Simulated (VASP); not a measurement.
# Ta3N (R-3m) in VASP: single point with PBE

Aim: the single point of Ta3N with PBE.

All numbers are computed with VASP 6.6.1; they aren't measurements. Logs are shortened: lines on timing, memory, paths and dates and some standing lists are left out, and cuts for length are marked.

### Step 1. The cell of the first run

The structure is trigonal, space group R-3m (No. 166). Conventional cell: a = 3.079 Å, b = 3.079 Å, c = 21.925 Å, α = 90.00°, β = 90.00°, γ = 120.00°. Within 3.1 Å of Ta (site symmetry 3m) lie 3 N at 2.18 Å and 12 Ta at 2.98 to 3.09 Å. Ta (site symmetry -3m) has 12 Ta at 2.98 to 3.08 Å within 3.9 Å. N (site symmetry -3m) has 6 Ta at 2.18 Å within 2.9 Å.

The cell was generated, and may not be a known phase.

### Step 2. Single point, PBE

Input file INCAR:

```
ALGO = Normal
EDIFF = 1E-6
ENCUT = 520
GGA = PE
ISIF = 2
ISMEAR = 0
LASPH = True
LCHARG = False
LREAL = False
LWAVE = False
NBANDS = 27
NELM = 100
PREC = Accurate
SIGMA = 0.1
```

Input file KPOINTS:

```
k-points
0
Gamma
  18 18 18
```

Input file POSCAR:

```
Ta3N
1.0
    1.5395814133      0.8888777434      7.3082628113
   -1.5395814133      0.8888777434      7.3082628113
    0.0000000000     -1.7777554868      7.3082628113
Ta N
3 1
Direct
    0.7242098447      0.7242098447      0.7242098447
    0.2757901553      0.2757901553      0.2757901553
    0.5000000000      0.5000000000      0.5000000000
    0.0000000000      0.0000000000      0.0000000000
```

Potentials or basis: VASP PAW PBE potentials, release 64 (Ta_pv, N).

Command:

```
$ cat potpaw_PBE.64/Ta_pv/POTCAR potpaw_PBE.64/N/POTCAR > POTCAR
$ mpirun -np 1 vasp_std > vasp.out
```

OUTCAR:

```text
EDIFF = 1E-6
   ENCUT = 520
   GGA = PE
   ISIF = 2
   ISMEAR = 0
   LASPH = True
   LREAL = False
   NELM = 100
   PREC = Accurate

 ion  position               nearest neighbor table
   1  0.724  0.724  0.724-   4 2.18   4 2.18   4 2.18   3 2.98   3 2.98   3 2.98   2 3.09   2 3.09
                             2 3.09
   2  0.276  0.276  0.276-   4 2.18   4 2.18   4 2.18   3 2.98   3 2.98   3 2.98   1 3.09   1 3.09
                             1 3.09
   3  0.500  0.500  0.500-   2 2.98   1 2.98   2 2.98   2 2.98   1 2.98   1 2.98
   4  0.000  0.000  0.000-   1 2.18   2 2.18   1 2.18   1 2.18   2 2.18   2 2.18

  LATTYP: Found a trigonal (rhomboedric) cell.
 ALAT       =     7.5213775261
 COS(alpha) =     0.9162006716

  Lattice vectors:

 A1 = (   1.5395814133,   0.8888777434,   7.3082628113)
 A2 = (  -1.5395814133,   0.8888777434,   7.3082628113)
 A3 = (   0.0000000000,  -1.7777554868,   7.3082628113)

Analysis of symmetry for initial positions (statically):
=====================================================================
 Subroutine PRICEL returns:
 Original cell was already a primitive cell.

 Routine SETGRP: Setting up the symmetry group for a
 trigonal (rhombohedral) supercell.

 Subroutine GETGRP returns: Found 12 space group operations
 (whereof 12 operations were pure point group operations)
 out of a pool of 12 trial point group operations.

The static configuration has the point symmetry D_3d.

Analysis of symmetry for dynamics (positions and initial velocities):
=====================================================================
 Subroutine PRICEL returns:
 Original cell was already a primitive cell.

 Routine SETGRP: Setting up the symmetry group for a
 trigonal (rhombohedral) supercell.

 Subroutine GETGRP returns: Found 12 space group operations
 (whereof 12 operations were pure point group operations)
 out of a pool of 12 trial point group operations.

The dynamic configuration has the point symmetry D_3d.

 Subroutine INISYM returns: Found 12 space group operations
 (whereof 12 operations are pure point group operations),
 and found     1 'primitive' translations

----------------------------------------------------------------------------------------

                                     Primitive cell

  volume of cell :      60.0081

  direct lattice vectors                    reciprocal lattice vectors
     1.539581413  0.888877743  7.308262811     0.324763599  0.187502351  0.045610474
    -1.539581413  0.888877743  7.308262811    -0.324763599  0.187502351  0.045610474
     0.000000000 -1.777755487  7.308262811     0.000000000 -0.375004702  0.045610474

  length of vectors
     7.521377526  7.521377526  7.521377526     0.377768238  0.377768238  0.377768238

  position of ions in fractional coordinates (direct lattice)
     0.724209845  0.724209845  0.724209845
     0.275790155  0.275790155  0.275790155
     0.500000000  0.500000000  0.500000000
     0.000000000  0.000000000  0.000000000

  ion indices of the primitive-cell ions
   primitive index   ion index
                 1           1
                 2           2
                 3           3
                 4           4

----------------------------------------------------------------------------------------

 KPOINTS: k-points

Automatic generation of k-mesh.
 Grid dimensions read from file:
 generate k-points for:   18   18   18

 Generating k-lattice:

  Cartesian coordinates                     Fractional coordinates (reciprocal lattice)
     0.018042422  0.010416797  0.002533915     0.055555556 -0.000000000 -0.000000000
    -0.018042422  0.010416797  0.002533915    -0.000000000  0.055555556 -0.000000000
     0.000000000 -0.020833595  0.002533915    -0.000000000 -0.000000000  0.055555556

  Length of vectors
     0.020987124  0.020987124  0.020987124

  Shift w.r.t. Gamma in fractional coordinates (k-lattice)
     0.000000000  0.000000000  0.000000000

 Subroutine IBZKPT returns following result:
 ===========================================

 Found    580 irreducible k-points:

 Following reciprocal coordinates:
            Coordinates               Weight
  0.000000  0.000000  0.000000      1.000000
  0.055556  0.000000  0.000000      6.000000
  0.111111  0.000000  0.000000      6.000000
  0.166667  0.000000 -0.000000      6.000000
  0.222222  0.000000  0.000000      6.000000
  0.277778  0.000000 -0.000000      6.000000
[... 16 lines left out ...]
 -0.277778  0.055556  0.000000     12.000000
 -0.222222  0.055556 -0.000000     12.000000
 [... further k-points ...]
   k-points           NKPTS =    580   k-points in BZ     NKDIM =    580   number of bands    NBANDS=     27
   number of dos      NEDOS =    301   number of ions     NIONS =      4
   total plane-waves  NPLWV = 175616
   dimension x,y,z NGX =    56 NGY =   56 NGZ =   56
   dimension x,y,z NGXF=   112 NGYF=  112 NGZF=  112
   ions per type =               3   1
   NGX,Y,Z   is equivalent  to a cutoff of  12.38, 12.38, 12.38 a.u.
   NGXF,Y,Z  is equivalent  to a cutoff of  24.76, 24.76, 24.76 a.u.
 SYSTEM =  unknown system
   PREC   = accura    normal or accurate (medium, high low for compatibility)
   ISTART =      0    job   : 0-new  1-cont  2-samecut
   ICHARG =      2    charge: 1-file 2-atom 10-const
   ISPIN  =      1    spin polarized calculation?
   LNONCOLLINEAR =      F non collinear calculations
   LSORBIT =      F    spin-orbit coupling
   LASPH  =      T    aspherical Exc in radial PAW
   ENCUT  =  520.0 eV  38.22 Ry    6.18 a.u.  13.98 13.98 13.98*2*pi/ulx,y,z
   NELM   =    100;   NELMIN=  2; NELMDL= -5     # of ELM steps
   EDIFF  = 0.1E-05   stopping-criterion for ELM
   LREAL  =      F    real-space projection
[... 7 lines left out ...]
   TEBEG  =    0.0;   TEEND  =   0.0 temperature during run
   PSTRESS=    0.0 pullay stress
   NELECT =      38.0000    total number of electrons
   NUPDOWN=      -1.0000    fix difference up-down
   EMIN   =  10.00;   EMAX   =-10.00  energy-range for DOS
   EFERMI =   0.00;   METHOD = LEGACY
   ISMEAR =     0;   SIGMA  =   0.10  broadening in eV -4-tet -1-fermi 0-gaus
   EFERMI_NEDOS =   21; number of points for ismear=-14 and -15
   IALGO  =     38    algorithm
   IMIX   =      4    mixing-type and parameters
     AMIX     =   0.40;   BMIX     =  1.00
     AMIX_MAG =   1.60;   BMIX_MAG =  1.00
  volume/ion in A,a.u.               =      15.00       101.24
  Fermi-wavevector in a.u.,A,eV,Ry     =   1.405830  2.656633 26.889965  1.976357
  Thomas-Fermi vector in A             =   2.528251
   LORBIT       =      0    0 simple, 1 ext, 2 COOP (PROOUT), +10 PAW based schemes
   GGA     = PE    functional components
   LHFCALC =     F    Hartree Fock is set to
   AEXX    =    0.0000 exact exchange contribution
   IVDW    =     0    specifies the selected vdW correction
   LEPSILON=     F    determine dielectric tensor
   LRPA    =     F    only Hartree local field effects (RPA)
 non-spin polarized calculation
 Gauss-broadening in eV      SIGMA  =   0.10
  energy-cutoff  :      520.00
  volume of cell :       60.01
 maximum number of plane-waves:      1634
   NGX = 27   NGY = 27   NGZ = 27

 number of electron      37.9999999 magnetization

 Free energy of the ion-electron system (eV)
  ---------------------------------------------------
  ext. energy  EPLUGINS =         0.00000000
  ---------------------------------------------------
  free energy    TOTEN  =       -46.06648642 eV

  energy without entropy =      -46.05877433  energy(sigma->0) =      -46.06263038

 E-fermi :   6.6420     XC(G=0): -12.6810

 val. band max:        6.6392413555   @ k =  -0.2778   0.3333   0.2778
 cond. band min:       6.6435261169   @ k =  -0.3889   0.3333   0.2222
 fundamental gap:      0.0042847614
 Fermi energy:         6.6419689529

 k-point     1 :       0.0000    0.0000    0.0000
  band No.  band energies     occupation
      1     -28.6292      2.00000
      2     -28.3068      2.00000
      3     -28.0608      2.00000
      4     -28.0608      2.00000
      5     -28.0196      2.00000
      6     -28.0196      2.00000
[... 19 lines left out ...]
     26       8.6200      0.00000
     27      10.2685      0.00000

 k-point     2 :       0.0556    0.0000    0.0000
  band No.  band energies     occupation
      1     -28.6257      2.00000
      2     -28.3059      2.00000
      3     -28.0783      2.00000
      4     -28.0671      2.00000
      5     -28.0371      2.00000
      6     -28.0225      2.00000
[... 19 lines left out ...]
     26       8.9465      0.00000
     27      10.2203      0.00000

 k-point     3 :       0.1111    0.0000    0.0000
  band No.  band energies     occupation
      1     -28.6156      2.00000
      2     -28.3088      2.00000
      3     -28.1232      2.00000
      4     -28.0866      2.00000
      5     -28.0846      2.00000
      6     -28.0314      2.00000
[... 19 lines left out ...]
     26       9.4033      0.00000
     27      10.0134      0.00000

 k-point     4 :       0.1667    0.0000   -0.0000
  band No.  band energies     occupation
      1     -28.6012      2.00000
      2     -28.3380      2.00000
      3     -28.1689      2.00000
      4     -28.1579      2.00000
      5     -28.1102      2.00000
      6     -28.0463      2.00000
[... 19 lines left out ...]
     26       9.8299      0.00000
     27       9.9770      0.00000
[... 516 lines left out ...]
      4     -28.2316      2.00000
      5     -28.1863      2.00000
      6     -28.1243      2.00000
[... 19 lines left out ...]
     26      10.5618      0.00000
     27      11.3265      0.00000

 k-point    23 :      -0.2778    0.0556    0.0000
  band No.  band energies     occupation
      1     -28.6200      2.00000
      2     -28.5392      2.00000
      3     -28.3348      2.00000
      4     -28.2066      2.00000
      5     -28.1713      2.00000
      6     -28.1054      2.00000
[... 19 lines left out ...]
     26      10.2396      0.00000
     27      10.8621      0.00000

 k-point    24 :      -0.2222    0.0556   -0.0000
  band No.  band energies     occupation
      1     -28.5892      2.00000
      2     -28.4592      2.00000
      3     -28.2875      2.00000
      4     -28.1887      2.00000
      5     -28.1527      2.00000
      6     -28.0842      2.00000
[... 19 lines left out ...]
     26      10.0713      0.00000
     27      10.4626      0.00000

 [... further k-points ...]
[... 5 lines left out ...]
  --------------------------------------------------------------------------------------
  -------------------------------------------------------------------------------------
  Total        0.1247173      0.1247173      0.1069814      0.0000000      0.0000000      0.0000000
  in kB        3.3298704      3.3298704      2.8563318      0.0000000      0.0000000      0.0000000
  external PRESSURE =       3.1720242 kB  Pullay stress =       0.0000000 kB

 VOLUME and BASIS-vectors are now :
 -----------------------------------------------------------------------------
  energy-cutoff  :      520.00
  volume of cell :       60.01
      direct lattice vectors                 reciprocal lattice vectors
     1.539581413  0.888877743  7.308262811     0.324763599  0.187502351  0.045610474
    -1.539581413  0.888877743  7.308262811    -0.324763599  0.187502351  0.045610474
     0.000000000 -1.777755487  7.308262811     0.000000000 -0.375004702  0.045610474

 POSITION                                       TOTAL-FORCE (eV/Angst)
 -----------------------------------------------------------------------------------
      0.00000      0.00000     15.87815         0.000000      0.000000      0.050343
      0.00000      0.00000      6.04664         0.000000     -0.000000     -0.050343
      0.00000      0.00000     10.96239         0.000000     -0.000000     -0.000000
      0.00000      0.00000      0.00000         0.000000     -0.000000     -0.000000
 -----------------------------------------------------------------------------------
    total drift:                                0.000000      0.000000      0.000000

  FREE ENERGIE OF THE ION-ELECTRON SYSTEM (eV)
  ---------------------------------------------------
  free  energy   TOTEN  =       -46.0664864205 eV

  energy  without entropy=      -46.0587743307  energy(sigma->0) =      -46.06263038
```

Wall time 1.8 h (1 thread of Intel Xeon Platinum 8175M at 2.50GHz (Skylake/Cascade Lake), shared host); peak memory 1 GiB.

Results:

| Item | Value |
| --- | --- |
| Free energy | -46.0665 eV |
| Pressure | 0.3 GPa |
| Largest force | 0.050 eV/Å |
| Band gap on the k mesh | zero (bands 19 and 20 overlap by 0.50 eV) |

Forces on the atoms (eV/Å):
```
Ta   0.000  0.000  0.050
Ta   0.000  0.000 -0.050
Ta   0.000  0.000  0.000
N    0.000  0.000  0.000
```

Caveat: spin-orbit coupling is left out, which moves the levels of the heavy elements.
